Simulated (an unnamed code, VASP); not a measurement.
**One calculation of AlGa2, two programs**

Contents of INCAR:

```
PREC     = Accurate       # precision mode
ENCUT    = 600            # plane-wave cutoff, eV
EDIFF    = 1E-6           # SCF threshold, eV
ISMEAR   = 0              # smearing method
SIGMA    = 0.1            # smearing width, eV
LREAL    = F              # projectors in reciprocal space
LASPH    = T              # aspherical terms in the spheres
NELM     = 80             # most SCF steps
ALGO     = Normal         # electronic algorithm
ISIF     = 3              # what is computed and relaxed
LWAVE    = F              # write WAVECAR
LCHARG   = F              # write CHGCAR
GGA      = PE             # functional
IBRION   = 2              # ionic algorithm
NSW      = 90             # ionic steps
EDIFFG   = -0.04          # ionic threshold
```

File KPOINTS:

```
Automatic mesh
0
Gamma
  6 6 6
```

File POSCAR:

```
AlGa2
1.0
    4.4007339600      0.0000000000      0.0000000000
   -2.2003669800      3.8111474000      0.0000000000
    0.0000000000      0.0000000000      3.0778084700
Al Ga
1 2
Direct
    0.0000000000      0.0000000000      0.0000000000
    0.3333333300      0.6666666700      0.4199999900
    0.6666666700      0.3333333300      0.5800000100
```

Input for the unnamed code:

```yaml
crystal:
  lattice:
    - [4.40073396, 0.0, 0.0]
    - [-2.20036698, 3.8111474, 0.0]
    - [0.0, 0.0, 3.07780847]
  atoms:
    - { symbol: Al, position: [0.0, 0.0, 0.0] }
    - { symbol: Ga, position: [0.33333333, 0.66666667, 0.41999999] }
    - { symbol: Ga, position: [0.66666667, 0.33333333, 0.58000001] }
basis:
  ecutwfc: 420
kpoints:
  mp_grid: { grid: [6, 6, 6] }
hamiltonian:
  xc: pbe
scf:
  occupations: { method: gaussian, width: 0.1 }
  lower_state_search: "off"
output:
  forces: true
  stress: true
  eigenvalues: true
relax:
  adjacent_minimum: "off"
  f_tol: 0.04
  max_steps: 70
  cell: { stress_tol: 0.4 }
```

Change from the starting cell: species swapped into the TmCd2 type (P-3m1, No. 164).

Alike in both runs: task relaxation of cell and atoms; functional PBE; k mesh 6 × 6 × 6; occupations gaussian, width 0.1 eV; no spin polarisation.

|  | VASP | unnamed code |
| --- | --- | --- |
| version | VASP 6.6.1 | unnamed code |
| potentials or method | VASP PAW PBE potentials, release 64 (Al, Ga_d) | scalar-relativistic, plane waves, PAW |
| plane-wave cutoff (eV) | 600 | 420 |
| valence electrons in the cell | 29 | 29 |

```tsv
	VASP	unnamed code	unnamed code less VASP
gap on the k mesh at the Fermi level, each at its own relaxed structure (eV)	none	none	-
relaxed volume (Å³/atom)	18.32	18.18	-0.142
relaxed length of the cell vector where the two differ most in proportion (Å)	4.709	4.682	-0.0273
```

A gap of «none» marks a metal or a gap that the smearing closes.

Cost of the runs:

|  | unnamed code | VASP |
| --- | --- | --- |
| wall time | 13 s | not given |
| run on | 1 thread | 1 core |
| processor | AMD EPYC 7R43 (Zen 3) | AMD EPYC 9755 |
| launch command | `dft run input.yaml --threads 1 --pin off --max-ram 2560MiB --backend cpu --events-out ev --progress --plain --runs-dir out` | `mpirun -np 1 vasp_std > vasp.out` |

Each run was timed once on a shared host, so it is rough. The unnamed code's time covers its whole relaxation, of 6 steps. The unnamed code was a development build. These times show the scale of the cost.
